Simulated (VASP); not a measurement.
Runs of VASP 6.6.1 on SiTe2. The structure is that of space group P-3m1 (No. 164), or close to it. The cells are those of the table. 

```csv
cell,gap on the mesh (eV),pressure (GPa),largest force (eV/Å)
"a = 3.749, b = 3.749, c = 6.983 Å, angles 90.0, 90.0, 120.0°, 3 atoms",none,2.7,0.48
"a = 3.875, b = 3.875, c = 7.218 Å, angles 90.0, 90.0, 120.0°, 3 atoms",none,(a),0.28
"a = 3.826, b = 3.826, c = 7.126 Å, angles 90.0, 90.0, 120.0°, 3 atoms",none,-0.9,0.01
"a = 3.800, b = 3.800, c = 7.079 Å, angles 90.0, 90.0, 120.0°, 3 atoms",none,0.2,0.14
"a = 3.775, b = 3.775, c = 7.032 Å, angles 90.0, 90.0, 120.0°, 3 atoms",none,(b),0.30
```

Alike in all rows: task single point; level r2SCAN; potentials or basis VASP PAW PBE potentials, release 64 (Si, Te); no spin polarisation; k mesh 5 × 5 × 3; cutoff (eV) 550; smearing fermi-dirac 0.05 eV.

Q: Estimate the missing entries.

A: (a) -2.7; (b) 1.4.

Caveats: all runs use coarse meshes; semilocal functionals underestimate gaps, and a narrow one can read as zero; the PAW data sets were made with another functional, which shifts forces and pressure a little; spin-orbit coupling is left out, which moves the levels of the heavy elements.

A k mesh can miss the band edges, and the runs leave out spin-orbit coupling on Te.

A gap of «none» marks levels without a gap at the run's occupations.

Cost: 5 timed runs behind this (r2SCAN single point; inputs of 3 atoms) took 82 s to 2.1 min of wall time each (median 83 s), on one MPI rank of Intel Xeon (Emerald Rapids) or Intel Xeon 8481C. Launch command: `mpirun -np 1 vasp_std > vasp.out`. The hosts were shared with other jobs.
